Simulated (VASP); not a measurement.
**CdS: single point with HSE06**

CdS:

```xyz
2
Lattice="0.0373 2.9472 2.9472 2.9472 0.0373 2.9472 2.9472 2.9472 0.0373" Properties=species:S:1:pos:R:3 pbc="T T T"
Cd    0.0086    0.0086    0.0086
S     1.4744    1.4744    1.4744
```

This cell differs from its parent crystal: epitaxial 111 strain -1.0%.

* Program: VASP 6.6.1
* Task: single point
* Functional: HSE06
* Potentials or basis: VASP PAW PBE potentials, release 64 (Cd, S)
* Cutoff: 520 eV
* k mesh: 6 × 6 × 6
* Occupations: gaussian, width 0.01 eV
* Spin: no spin polarisation
* Dipole correction: no
* Grid for exact exchange (PRECFOCK): Normal
* Further INCAR settings: ALGO = Normal; EDIFF = 1e-06; NBANDS = 16
* Share of exact exchange: 0.25
* Screening parameter: 0.2079 1/Å

```yaml
Pressure: 1.2 GPa
Largest_force: 0.006 eV/Å
Band_gap_on_the_k_mesh: 2.11 eV
```

Forces in eV/Å, atoms in the order of the input:
```
Cd  -0.004 -0.004 -0.004
S    0.004  0.004  0.004
```

Stress tensor (GPa, compression positive):
```
 1.19 -0.34 -0.34
-0.34  1.19 -0.34
-0.34 -0.34  1.19
```

Levels at points of the mesh, in eV from the valence-band top:
| k point | band 6 | band 7 | band 8 | band 9 | band 10 | band 11 | band 12 | band 13 |
| --- | --- | --- | --- | --- | --- | --- | --- | --- |
| (0.00, 0.00, 0.00) | -8.37 | -0.08 | 0.00 | 0.00 | 2.11 | 7.53 | 7.77 | 7.77 |
| (0.50, 0.00, 0.00) | -7.96 | -4.62 | -0.87 | -0.78 | 4.02 | 8.08 | 8.09 | 8.64 |
| (0.50, 0.50, 0.00) | -7.88 | -4.19 | -2.05 | -1.94 | 4.43 | 5.44 | 10.45 | 12.18 |
| (0.50, 0.50, 0.50) | -8.00 | -4.69 | -0.77 | -0.77 | 4.18 | 8.24 | 8.24 | 8.54 |

It took 18 min on 4 MPI ranks on Intel(R) Xeon(R) Platinum 8259CL CPU @ 2.50GHz (Skylake/Cascade Lake), with other jobs on the host, peak memory 0.3 GiB a rank.

Caveat: the cell differs from its parent crystal (epitaxial 111 strain -1.0%); the structure was generated, so it needn't be the stable form of CdS; the PAW data sets were made with another functional, which shifts forces and pressure a little.
